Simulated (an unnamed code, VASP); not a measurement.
FeCo3 in VASP and in the unnamed code

```
Fe Co
1.0
     2.49093    0.00000    0.00000
    -1.24547    2.15721    0.00000
     0.00000    0.00000    8.22276
Fe Co
1 3
Cartesian
  1.2455 0.7191 0.0000
  0.0000 1.4381 6.1263
  0.0000 1.4381 2.0965
  1.2455 0.7191 4.1114
```

Alike in both runs: functional PBE; k mesh 6 × 6 × 2; occupations gaussian, width 0.1 eV; collinear spin.

The unnamed code relaxed the structure, and its values are those at the end. VASP's run is a single point on that final structure, the one shown.

|  | VASP | unnamed code |
| --- | --- | --- |
| version | VASP 6.6.1 | unnamed code |
| potentials or method | VASP PAW PBE potentials, release 64 (Fe, Co), cutoff 520 eV | scalar-relativistic, plane waves, PAW |
| valence electrons in the cell | 35 | 67 |

The unnamed code gave:

| Property | Result |
| --- | --- |
| gap on the k mesh at the Fermi level (eV) | none |
| pressure (GPa) | 0.2 |
| rms of the force components (eV/Å) | 0.011 |
| net moment per atom (μB) | 1.79 |
| size of the moment on the site where the two differ most (μB) | 1.69 |

Estimate VASP's values.

gap on the k mesh at the Fermi level (eV): none; pressure (GPa): -0.2; rms of the force components (eV/Å): 0.018; net moment per atom (μB): 1.79; size of the moment on the site where the two differ most (μB): 1.61.

Site moments also hang on the region over which each program counts them. A gap of «none» marks a metal or a gap that the smearing closes. The functional is the same, so the differences come from potentials, cutoffs and numerics. VASP's potentials hold 35 valence electrons a cell and the unnamed code's 67, so a difference there can come from the potentials and not from the codes.

The k mesh is coarse, so the values compare programs but aren't converged.

Cost of the runs:

- unnamed code: 5.5 s of wall time on 4 threads of an Intel Xeon 6975P-C (Granite Rapids), started by `dft run input.yaml --threads 4 --pin off --max-ram 8192MiB --backend cpu --events-out ev --progress --plain --runs-dir out`.

Each time is that of a single run on a host shared with other jobs, which can slow it. The unnamed code's time covers its whole relaxation, of 5 steps. The unnamed code was a development build.
